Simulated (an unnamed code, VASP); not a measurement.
# Two plane-wave programs on MoS2

```
Mo S
1.0
     3.14935   -0.00002   -0.00019
    -1.57470    2.72742   -0.00018
    -0.00073   -0.00120   12.08975
Mo S
2 4
Direct
  0.33363 0.66732 0.25003
  0.66637 0.33267 0.74997
  0.33291 0.66589 0.62046
  0.66684 0.33388 0.12051
  0.33316 0.66612 0.87949
  0.66708 0.33411 0.37954
```

Change from the starting cell: all atoms moved at random, sigma 0.1 Å a component; relaxed back.

Alike in both runs: functional PBE; dispersion D3(BJ); k mesh 12 × 12 × 2; occupations gaussian, width 0.05 eV; no spin polarisation.

The unnamed code relaxed the structure, and its values are those at the end. VASP's run is a single point on that final structure, the one shown.

|  | VASP | unnamed code |
| --- | --- | --- |
| version | VASP 6.6.1 | unnamed code |
| potentials or method | VASP PAW PBE potentials, release 64 (Mo_sv, S) | scalar-relativistic, plane waves, PAW |
| plane-wave cutoff (eV) | 520 | 420 |
| valence electrons in the cell | 52 | 52 |

```tsv
	VASP	unnamed code	unnamed code less VASP
gap on the k mesh at the Fermi level (eV)	0.80	0.78	-0.016
least direct gap on the mesh (eV)	1.70	1.70	-0.004
pressure (GPa)	-0.1	0.0	+0.15
rms of the force components (eV/Å)	0.006	0.000	-0.0061
```

Cost of the runs:

- unnamed code: 254 s of wall time on 1 thread of an Intel Xeon Platinum 8259CL (Skylake/Cascade Lake), started by `dft run input.yaml --threads 1 --pin off --max-ram 2560MiB --backend cpu --events-out ev --progress --plain --runs-dir out`.

Each time is that of a single run on a host shared with other jobs, which can slow it. The unnamed code's time covers its whole relaxation, of 6 steps. The unnamed code was a development build.
